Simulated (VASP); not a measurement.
A run of VASP 6.6.1 is set up as follows.

Contents of INCAR:

```
SYSTEM = TiO2
PREC = Accurate
ENCUT = 600
EDIFF = 1E-6
ISMEAR = -1
SIGMA = 0.05
LREAL = .False.
LASPH = .True.
NELM = 120
ALGO = Normal
ISIF = 2
LWAVE = .False.
LCHARG = .True.
GGA = PS
IVDW = 13
LELF = .True.
LVHAR = .True.
NBANDS = 60
GGA_COMPAT = .False.
```

The input KPOINTS:

```
Automatic mesh
0
Gamma
  8 8 4
  0 0 0
```

The input POSCAR:

```
TiO2
1.0
    6.0704105496     -1.8580131025      0.0000000000
    6.0704105496      1.8580131025      0.0000000000
   -1.9022644521      0.0000000000      6.2434298064
Ti O
4 8
Direct
    0.9000710000      0.9000710000      0.2896020000
    0.1952860000      0.1952860000      0.2837620000
    0.0999290000      0.0999290000      0.7103980000
    0.8047140000      0.8047140000      0.7162380000
    0.3619310000      0.3619310000      0.2933970000
    0.2634885000      0.2634885000      0.6525000000
    0.8671885000      0.8671885000      0.9952910000
    0.7365115000      0.7365115000      0.3475000000
    0.9416475000      0.9416475000      0.6300210000
    0.1328115000      0.1328115000      0.0047090000
    0.6380690000      0.6380690000      0.7066030000
    0.0583525000      0.0583525000      0.3699790000
```

Potentials or basis: VASP PAW PBE potentials, release 64 (Ti_sv, O).

Command:

```bash
$ cat potpaw_PBE.64/Ti_sv/POTCAR potpaw_PBE.64/O/POTCAR > POTCAR
$ mpirun -np 1 vasp_std > vasp.out
```

(1) Estimate the pressure.

(2) Estimate the band gap on the k mesh.

(3) What does it give for the dispersion energy per atom?

Answers

(1) 0.1 GPa.

(2) 2.84 eV (least direct gap 3.02 eV).

(3) -0.104 eV.

Caveat: the PAW data sets were made with another functional, which shifts forces and pressure a little.

The PBEsol+D4 single point behind this (12 atoms in its input) needed 44 min of wall time on one MPI rank of virtual AMD Turin. The host was shared with other jobs, which can slow a run.
